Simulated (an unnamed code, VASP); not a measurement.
**Ge in VASP and in the unnamed code**

```xyz
3
Lattice="-2.7720 2.7720 3.4306 2.7720 -2.7720 3.4306 2.7720 2.7720 -3.4306" Properties=species:S:1:pos:R:3 pbc="T T T"
Ge    0.0000    0.0000    1.1936
Ge    0.0000    0.0000    5.6676
Ge    0.0000    0.0000    3.4306
```

Alike in both runs: task relaxation of cell and atoms; functional PBE; k mesh 4 × 4 × 4; occupations gaussian, width 0.1 eV; no spin polarisation.

|  | VASP | unnamed code |
| --- | --- | --- |
| version | VASP 6.6.1 | unnamed code |
| potentials or method | VASP PAW PBE potentials, release 64 (Ge_d), cutoff 600 eV | scalar-relativistic, plane waves, PAW |
| valence electrons in the cell | 42 | 42 |

```tsv
	VASP	unnamed code	unnamed code less VASP
gap on the k mesh at the Fermi level, each at its own relaxed structure (eV)	none	none	-
relaxed volume (Å³/atom)	19.60	19.59	-0.009
relaxed cell length with the largest relative difference (Å)	4.979	4.978	-0.0007
```

A gap of «none» marks a metal or a gap that the smearing closes.

The k mesh is coarse, so the values compare programs but aren't converged. Noted on VASP's run: the volume moved by over 15 %.

Cost of the runs:

- unnamed code: 29 s of wall time on 1 thread of an Arm Neoverse V2, started by `dft run input.yaml --threads 1 --pin off --max-ram 2560MiB --backend cpu --events-out ev --progress --plain --runs-dir out`.

Each time is that of a single run on a shared host, so it is rough. The unnamed code's time covers its whole relaxation, of 16 steps. The unnamed code was a development build.
